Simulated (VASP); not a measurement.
Crystal: LiF.

```
Li F
1.0
     0.00000    1.99487    1.99487
     1.99487    0.00000    1.99487
     1.99487    1.99487    0.00000
Li F
1 1
Direct
  0.00000 0.00000 0.00000
  0.50000 0.50000 0.50000
```

Base run:

```yaml
Program: VASP 6.6.1
Functional: PBEsol
Potentials_or_basis: VASP PAW PBE potentials, release 64 (Li_sv, F)
Cutoff: 750 eV
k_mesh: 8 × 8 × 8
Occupations: gaussian, width 0.01 eV
Spin: no spin polarisation
```

Its results: band gap on the k mesh 9.16 eV; pressure 0.6 GPa.

After a change of settings the same cell gave: band gap on the k mesh 9.15 eV; pressure 1.1 GPa. Which change was it?
A. functional from PBEsol to PBE-based screened hybrid with 20 % exact exchange; cutoff from 750 eV to 650 eV; k mesh from 8 × 8 × 8 to 6 × 6 × 6
B. functional from PBEsol to PBE-based screened hybrid with 15 % exact exchange; cutoff from 750 eV to 650 eV; k mesh from 8 × 8 × 8 to 6 × 6 × 6
C. functional from PBEsol to r2SCAN; cutoff from 750 eV to 830 eV
D. k mesh from 8 × 8 × 8 to 3 × 3 × 3

D.

Caveats: some runs use coarse meshes; the PAW data sets were made with another functional, which shifts forces and pressure a little.

Cost: 10 timed runs behind this (inputs of 2 atoms) took 6.9 s to 7.5 min of wall time each (median 16 s), on one MPI rank of Intel Xeon Platinum 8175M (Skylake/Cascade Lake). For example: PBE single point, 7.8 s; HF single point, 7.5 min. Launch command: `mpirun -np 1 vasp_std > vasp.out`. This isn't a like-for-like benchmark. The hosts were shared, so the times are rough.
